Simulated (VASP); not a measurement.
Wanted: the native input for a VASP 6.6.1 run.

```yaml
Task: single point
Functional: PBE
Potentials_or_basis: VASP PAW PBE potentials, release 64 (Al, H)
Cutoff: 520 eV
k_mesh: 12 × 12 × 18
Occupations: gaussian, width 0.1 eV
Spin: no spin polarisation
Dipole_correction: no
Further_INCAR_settings: ALGO = Normal; EDIFF = 1e-06; NBANDS = 10
```

The structure of Al2H lies in POSCAR:

```
Al2H
1.0
    4.1228027159      0.0000000000      0.0000000000
   -2.0614013580      3.5704518868      0.0000000000
    0.0000000000      0.0000000000      2.7279132072
Al H
2 1
Direct
    0.0000000000      0.0000000000      0.5000000000
    0.3333333333      0.6666666667      0.0000000000
    0.6666666667      0.3333333333      0.5000000000
```

The cell was generated, and may not be a known phase.

One way to write it, as run:

INCAR

```
  PREC = Accurate
  ENCUT = 520
  EDIFF = 1E-6
  ISMEAR = 0
  SIGMA = 0.1
  LREAL = F
  LASPH = T
  NELM = 100
  ALGO = Normal
  ISIF = 2
  LWAVE = F
  LCHARG = F
  GGA = PE
  NBANDS = 10
```

KPOINTS

```
regular mesh
0
Gamma
  12 12 18
```

Potentials or basis: VASP PAW PBE potentials, release 64 (Al, H).

The run is started by

```sh
$ cat potpaw_PBE.64/Al/POTCAR potpaw_PBE.64/H/POTCAR > POTCAR
$ mpirun -np 1 vasp_std > vasp.out
```

Results of the run:

```
Pressure               : -0.1 GPa
Band gap on the k mesh : zero (an odd number of electrons rules out a gap without spin polarisation)
```

Run time: 20 s on 1 thread of Intel(R) Xeon(R) Platinum 8559C (Emerald Rapids), on a shared host, peak memory 0.2 GiB.
